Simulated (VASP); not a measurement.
Write the native input for VASP 6.6.1 that does the following.

- Task: single point
- Functional: PBE
- Potentials or basis: VASP PAW PBE potentials, release 64 (Ir)
- Cutoff: 500 eV
- k mesh: 14 × 14 × 14
- Occupations: fermi-dirac, width 0.1 eV
- Spin: no spin polarisation
- Dipole correction: no
- Further INCAR settings: ALGO = Normal; EDIFF = 1e-06; NBANDS = 10

The structure of Ir lies in POSCAR:

```
Ir
1.0
    0.0000000000      1.9220315691      1.9220315691
    1.9220315691      0.0000000000      1.9220315691
    1.9220315691      1.9220315691      0.0000000000
Ir
1
Direct
    0.0000000000      0.0000000000      0.0000000000
```

The input as run:

INCAR

```
PREC = Accurate
ENCUT = 500
EDIFF = 1E-6
ISMEAR = -1
SIGMA = 0.1
LREAL = F
LASPH = T
NELM = 120
ALGO = Normal
ISIF = 2
LWAVE = F
LCHARG = F
GGA = PE
NBANDS = 10
GGA_COMPAT = F
```

KPOINTS

```
Automatic mesh
0
Gamma
  14 14 14
```

Potentials or basis: VASP PAW PBE potentials, release 64 (Ir).

Command:

```bash
$ cat potpaw_PBE.64/Ir/POTCAR > POTCAR
$ mpirun -np 1 vasp_std > vasp.out
```

Results of the run:

```
Pressure               : 8.6 GPa
Band gap on the k mesh : zero (an odd number of electrons rules out a gap without spin polarisation)
```

Caveat: the cell stands under pressure; spin-orbit coupling is left out, which moves the levels of the heavy elements.

It took 8.2 s on 1 thread of Intel Xeon 8481C, on a shared host, peak memory 0.14 GiB.
